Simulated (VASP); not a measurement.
# MgRe (Fd-3m) in VASP: single point with PBE

Aim: the single point of MgRe with PBE.

Everything below comes from runs of VASP 6.6.1. Logs are shortened: lines on timing, memory, paths and dates and some standing lists are left out, and cuts for length are marked.

### 1 The cell of the first run

The structure is cubic, space group Fd-3m (No. 227). Conventional cell: a = 6.232 Å, b = 6.232 Å, c = 6.232 Å, α = 90.00°, β = 90.00°, γ = 90.00°. Within 3.6 Å of Mg (site symmetry -43m) lie 4 Mg at 2.70 Å and 10 Re at 2.70 to 3.12 Å. Within 3.6 Å of Re (site symmetry -43m) lie 10 Mg at 2.70 to 3.12 Å and 4 Re at 2.70 Å.

### 2 Single point, PBE (15.13 Å³/atom)

Input file INCAR:

```
SYSTEM = MgRe
PREC = Accurate
ENCUT = 600
EDIFF = 1E-6
ISMEAR = 0
SIGMA = 0.1
LREAL = .False.
LASPH = .True.
NELM = 120
ALGO = Normal
ISIF = 2
LWAVE = .False.
LCHARG = .False.
GGA = PE
NBANDS = 17
GGA_COMPAT = .False.
```

Input file KPOINTS:

```
regular mesh
0
Gamma
  10 10 10
  0 0 0
```

Input file POSCAR:

```
MgRe
1.0
    0.0000000000      3.1158468399      3.1158468399
    3.1158468399      0.0000000000      3.1158468399
    3.1158468399      3.1158468399      0.0000000000
Mg Re
2 2
Direct
    0.2500000000      0.2500000000      0.2500000000
    0.0000000000      0.0000000000      0.0000000000
    0.5000000000      0.5000000000      0.5000000000
    0.7500000000      0.7500000000      0.7500000000
```

Potentials or basis: VASP PAW PBE potentials, release 64 (Mg, Re).

Launch:

```
$ cat potpaw_PBE.64/Mg/POTCAR potpaw_PBE.64/Re/POTCAR > POTCAR
$ mpirun -np 1 vasp_std > vasp.out
```

OUTCAR:

```text
SYSTEM = MgRe
   PREC = Accurate
   ENCUT = 600
   EDIFF = 1E-6
   ISMEAR = 0
   LREAL = .False.
   LASPH = .True.
   NELM = 120
   ISIF = 2
   GGA = PE

 ion  position               nearest neighbor table
   1  0.250  0.250  0.250-   2 2.70   3 2.70   2 2.70   2 2.70   2 2.70   3 2.70   3 2.70   3 2.70
                             4 3.12   4 3.12   4 3.12   4 3.12   4 3.12   4 3.12
   2  0.000  0.000  0.000-   1 2.70   4 2.70   4 2.70   4 2.70   4 2.70   1 2.70   1 2.70   1 2.70
                             3 3.12   3 3.12   3 3.12   3 3.12   3 3.12   3 3.12
   3  0.500  0.500  0.500-   1 2.70   4 2.70   1 2.70   1 2.70   1 2.70   4 2.70   4 2.70   4 2.70
                             2 3.12   2 3.12   2 3.12   2 3.12   2 3.12   2 3.12
   4  0.750  0.750  0.750-   2 2.70   3 2.70   3 2.70   3 2.70   3 2.70   2 2.70   2 2.70   2 2.70
                             1 3.12   1 3.12   1 3.12   1 3.12   1 3.12   1 3.12

  LATTYP: Found a face centered cubic cell.
 ALAT       =     6.2316936798

  Lattice vectors:

 A1 = (   0.0000000000,   3.1158468399,   3.1158468399)
 A2 = (   3.1158468399,   0.0000000000,   3.1158468399)
 A3 = (   3.1158468399,   3.1158468399,   0.0000000000)

Analysis of symmetry for initial positions (statically):
=====================================================================
 Subroutine PRICEL returns:
 Original cell was already a primitive cell.

 Routine SETGRP: Setting up the symmetry group for a
 face centered cubic supercell.

 Subroutine GETGRP returns: Found 48 space group operations
 (whereof 24 operations were pure point group operations)
 out of a pool of 48 trial point group operations.

The static configuration has the point symmetry T_d .
 The point group associated with its full space group is O_h .

Analysis of symmetry for dynamics (positions and initial velocities):
=====================================================================
 Subroutine PRICEL returns:
 Original cell was already a primitive cell.

 Routine SETGRP: Setting up the symmetry group for a
 face centered cubic supercell.

 Subroutine GETGRP returns: Found 48 space group operations
 (whereof 24 operations were pure point group operations)
 out of a pool of 48 trial point group operations.

The dynamic configuration has the point symmetry T_d .
 The point group associated with its full space group is O_h .

 Subroutine INISYM returns: Found 48 space group operations
 (whereof 24 operations are pure point group operations),
 and found     1 'primitive' translations

----------------------------------------------------------------------------------------

                                     Primitive cell

  volume of cell :      60.5004

  direct lattice vectors                    reciprocal lattice vectors
     0.000000000  3.115846840  3.115846840    -0.160470018  0.160470018  0.160470018
     3.115846840  0.000000000  3.115846840     0.160470018 -0.160470018  0.160470018
     3.115846840  3.115846840  0.000000000     0.160470018  0.160470018 -0.160470018

  length of vectors
     4.406472859  4.406472859  4.406472859     0.277942225  0.277942225  0.277942225

  position of ions in fractional coordinates (direct lattice)
     0.250000000  0.250000000  0.250000000
     0.000000000  0.000000000  0.000000000
     0.500000000  0.500000000  0.500000000
     0.750000000  0.750000000  0.750000000

  ion indices of the primitive-cell ions
   primitive index   ion index
                 1           1
                 2           2
                 3           3
                 4           4

----------------------------------------------------------------------------------------

 KPOINTS: regular mesh

Automatic generation of k-mesh.
 Grid dimensions read from file:
 generate k-points for:   10   10   10

 Generating k-lattice:

  Cartesian coordinates                     Fractional coordinates (reciprocal lattice)
    -0.016047002  0.016047002  0.016047002     0.100000000  0.000000000  0.000000000
     0.016047002 -0.016047002  0.016047002     0.000000000  0.100000000  0.000000000
     0.016047002  0.016047002 -0.016047002     0.000000000  0.000000000  0.100000000

  Length of vectors
     0.027794223  0.027794223  0.027794223

  Shift w.r.t. Gamma in fractional coordinates (k-lattice)
     0.000000000  0.000000000  0.000000000

 Subroutine IBZKPT returns following result:
 ===========================================

 Found     47 irreducible k-points:

 Following reciprocal coordinates:
            Coordinates               Weight
  0.000000  0.000000  0.000000      1.000000
  0.100000  0.000000  0.000000      8.000000
  0.200000  0.000000  0.000000      8.000000
  0.300000  0.000000  0.000000      8.000000
  0.400000  0.000000  0.000000      8.000000
  0.500000  0.000000  0.000000      4.000000
[... 16 lines left out ...]
  0.300000  0.300000  0.000000      6.000000
  0.400000  0.300000  0.000000     24.000000
 [... further k-points ...]
   k-points           NKPTS =     47   k-points in BZ     NKDIM =     47   number of bands    NBANDS=     17
   number of dos      NEDOS =    301   number of ions     NIONS =      4
   total plane-waves  NPLWV =  46656
   dimension x,y,z NGX =    36 NGY =   36 NGZ =   36
   dimension x,y,z NGXF=    72 NGYF=   72 NGZF=   72
   ions per type =               2   2
   NGX,Y,Z   is equivalent  to a cutoff of  13.58, 13.58, 13.58 a.u.
   NGXF,Y,Z  is equivalent  to a cutoff of  27.16, 27.16, 27.16 a.u.
 SYSTEM =  MgRe
   PREC   = accura    normal or accurate (medium, high low for compatibility)
   ISTART =      0    job   : 0-new  1-cont  2-samecut
   ICHARG =      2    charge: 1-file 2-atom 10-const
   ISPIN  =      1    spin polarized calculation?
   LNONCOLLINEAR =      F non collinear calculations
   LSORBIT =      F    spin-orbit coupling
   LASPH  =      T    aspherical Exc in radial PAW
   ENCUT  =  600.0 eV  44.10 Ry    6.64 a.u.   8.80  8.80  8.80*2*pi/ulx,y,z
   NELM   =    120;   NELMIN=  2; NELMDL= -5     # of ELM steps
   EDIFF  = 0.1E-05   stopping-criterion for ELM
   LREAL  =      F    real-space projection
   EDIFFG = 0.1E-04   stopping-criterion for IOM
   NSW    =      0    number of steps for IOM
   IBRION =     -1    ionic relax: 0-MD 1-quasi-New 2-CG
   NFREE  =      0    steps in history (QN), initial steepest desc. (CG)
   ISIF   =      2    stress and relaxation
   ISYM   =      2    0-nonsym 1-usesym 2-fastsym
   POTIM  = 0.5000    time-step for ionic-motion
   TEBEG  =    0.0;   TEEND  =   0.0 temperature during run
   PSTRESS=    0.0 pullay stress
   NELECT =      18.0000    total number of electrons
   NUPDOWN=      -1.0000    fix difference up-down
   EMIN   =  10.00;   EMAX   =-10.00  energy-range for DOS
   EFERMI =   0.00;   METHOD = LEGACY
   ISMEAR =     0;   SIGMA  =   0.10  broadening in eV -4-tet -1-fermi 0-gaus
   EFERMI_NEDOS =   21; number of points for ismear=-14 and -15
   IALGO  =     38    algorithm
   IMIX   =      4    mixing-type and parameters
     AMIX     =   0.40;   BMIX     =  1.00
     AMIX_MAG =   1.60;   BMIX_MAG =  1.00
  volume/ion in A,a.u.               =      15.13       102.07
  Fermi-wavevector in a.u.,A,eV,Ry     =   1.092898  2.065277 16.251148  1.194426
  Thomas-Fermi vector in A             =   2.229173
   LORBIT       =      0    0 simple, 1 ext, 2 COOP (PROOUT), +10 PAW based schemes
   GGA     = PE    functional components
   LHFCALC =     F    Hartree Fock is set to
   AEXX    =    0.0000 exact exchange contribution
   IVDW    =     0    specifies the selected vdW correction
   LEPSILON=     F    determine dielectric tensor
   LRPA    =     F    only Hartree local field effects (RPA)
 non-spin polarized calculation
 Gauss-broadening in eV      SIGMA  =   0.10
  energy-cutoff  :      600.00
  volume of cell :       60.50
 maximum number of plane-waves:      2044
   NGX = 17   NGY = 17   NGZ = 17

 number of electron      17.9999999 magnetization

 Free energy of the ion-electron system (eV)
  ---------------------------------------------------
  ext. energy  EPLUGINS =         0.00000000
  ---------------------------------------------------
  free energy    TOTEN  =       -27.27573180 eV

  energy without entropy =      -27.27047355  energy(sigma->0) =      -27.27310267

 E-fermi :   5.9401     XC(G=0): -11.7622

 val. band max:        5.9125860630   @ k =  -0.4000   0.4000   0.2000
 cond. band min:       5.9938149434   @ k =  -0.4000   0.4000   0.2000
 fundamental gap:      0.0812288804
 Fermi energy:         5.9401422890

 k-point     1 :       0.0000    0.0000    0.0000
  band No.  band energies     occupation
      1      -2.9335      2.00000
      2       2.5996      2.00000
      3       2.5996      2.00000
      4       3.0988      2.00000
      5       3.0988      2.00000
      6       3.0988      2.00000
[... 9 lines left out ...]
     16      12.8343      0.00000
     17      14.2769      0.00000

 k-point     2 :       0.1000    0.0000    0.0000
  band No.  band energies     occupation
      1      -2.7888      2.00000
      2       2.4860      2.00000
      3       2.4860      2.00000
      4       3.0758      2.00000
      5       3.2909      2.00000
      6       3.2909      2.00000
[... 9 lines left out ...]
     16      13.1408      0.00000
     17      13.5466      0.00000

 k-point     3 :       0.2000    0.0000    0.0000
  band No.  band energies     occupation
      1      -2.3667      2.00000
      2       2.3611      2.00000
      3       2.3611      2.00000
      4       3.0233      2.00000
      5       3.4335      2.00000
      6       3.5423      2.00000
[... 392 lines left out ...]
 k-point    23 :       0.3000    0.3000    0.0000
  band No.  band energies     occupation
      1      -1.2634      2.00000
      2       1.3618      2.00000
      3       2.4645      2.00000
      4       3.4547      2.00000
      5       3.4547      2.00000
      6       3.5360      2.00000
[... 9 lines left out ...]
     16      13.1875      0.00000
     17      13.9809      0.00000

 k-point    24 :       0.4000    0.3000    0.0000
  band No.  band energies     occupation
      1      -0.6392      2.00000
      2       1.2502      2.00000
      3       2.0698      2.00000
      4       3.1891      2.00000
      5       3.3869      2.00000
      6       3.6730      2.00000
[... 9 lines left out ...]
     16      13.0169      0.00000
     17      14.5772      0.00000

 [... further k-points ...]

------------------------ aborting loop because EDIFF is reached ----------------------------------------

  FORCE on cell =-STRESS in cart. coord.  units (eV):
  Direction    XX          YY          ZZ          XY          YZ          ZX
  --------------------------------------------------------------------------------------
  -------------------------------------------------------------------------------------
  Total        1.9608408      1.9608408      1.9608408      0.0000000      0.0000000     -0.0000000
  in kB       51.9271659     51.9271659     51.9271659      0.0000000      0.0000000     -0.0000000
  external PRESSURE =      51.9271659 kB  Pullay stress =       0.0000000 kB

 VOLUME and BASIS-vectors are now :
 -----------------------------------------------------------------------------
  energy-cutoff  :      600.00
  volume of cell :       60.50
      direct lattice vectors                 reciprocal lattice vectors
     0.000000000  3.115846840  3.115846840    -0.160470018  0.160470018  0.160470018
     3.115846840  0.000000000  3.115846840     0.160470018 -0.160470018  0.160470018
     3.115846840  3.115846840  0.000000000     0.160470018  0.160470018 -0.160470018

 POSITION                                       TOTAL-FORCE (eV/Angst)
 -----------------------------------------------------------------------------------
      1.55792      1.55792      1.55792        -0.000000      0.000000     -0.000000
      0.00000      0.00000      0.00000         0.000000      0.000000     -0.000000
      3.11585      3.11585      3.11585        -0.000000     -0.000000      0.000000
      4.67377      4.67377      4.67377         0.000000      0.000000     -0.000000
 -----------------------------------------------------------------------------------
    total drift:                                0.000000      0.000000      0.000000

  FREE ENERGIE OF THE ION-ELECTRON SYSTEM (eV)
  ---------------------------------------------------
  free  energy   TOTEN  =       -27.2757317986 eV

  energy  without entropy=      -27.2704735492  energy(sigma->0) =      -27.27310267
```

It used 62 s of CPU time on 1 thread of Intel Xeon 8481C, with other jobs on the host.

Results:

```yaml
Free_energy: -27.2757 eV
Pressure: 5.2 GPa
Band_gap_on_the_k_mesh: zero (bands 9 and 10 overlap by 0.81 eV)
```

Caveat: the cell stands under pressure; spin-orbit coupling is left out, which moves the levels of the heavy elements.

The gap in the log of VASP goes by the Fermi energy; the results here count the filled bands.